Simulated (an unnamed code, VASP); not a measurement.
## One calculation of Mg3S2O, two programs

```xyz
6
Lattice="10.8618 0.0000 0.0000 -5.4309 9.4066 0.0000 0.0000 0.0000 4.2436" Properties=species:S:1:pos:R:3 pbc="T T T"
Mg    0.0000    0.0000    0.0000
Mg    0.0000    6.2711    0.0000
Mg    5.4309    3.1355    0.0000
S     0.0000    6.2711    2.1218
S     5.4309    3.1355    2.1218
O     0.0000    0.0000    2.1218
```

Alike in both runs: functional PBE; k mesh 3 × 3 × 6; occupations gaussian, width 0.02 eV; no spin polarisation.

The unnamed code relaxed the structure, and its values are those at the end. VASP's run is a single point on that final structure, the one shown.

|  | VASP | unnamed code |
| --- | --- | --- |
| version | VASP 6.6.1 | unnamed code |
| potentials or method | VASP PAW PBE potentials, release 64 (Mg, S, O) | scalar-relativistic, plane waves, PAW |
| plane-wave cutoff (eV) | 520 | 420 |
| valence electrons in the cell | 24 | 48 |

```csv
,VASP,unnamed code,unnamed code less VASP
gap on the k mesh at the Fermi level (eV),1.53,1.54,+0.011
least direct gap on the mesh (eV),1.75,1.76,+0.010
pressure (GPa),0.0,0.0,0.00
```

VASP's potentials hold 24 valence electrons a cell and the unnamed code's 48, so a difference there can come from the potentials and not from the codes. The unnamed code's warnings: xc potential rough in thin density.

Cost of the runs:

|  | unnamed code | VASP |
| --- | --- | --- |
| wall time | 42 s | not given |
| run on | 1 thread | 1 core |
| processor | Intel Xeon at 2.5 GHz (Skylake/Cascade Lake) | Intel Xeon Platinum 8175M (Skylake/Cascade Lake) |
| launch command | `dft run input.yaml --threads 1 --pin off --max-ram 2560MiB --backend cpu --events-out ev --progress --plain --runs-dir out` | `mpirun -np 1 vasp_std > vasp.out` |

Each time is that of a single run on a shared host, so it is rough. The unnamed code's time covers its whole relaxation, of 2 steps. The unnamed code was a development build.
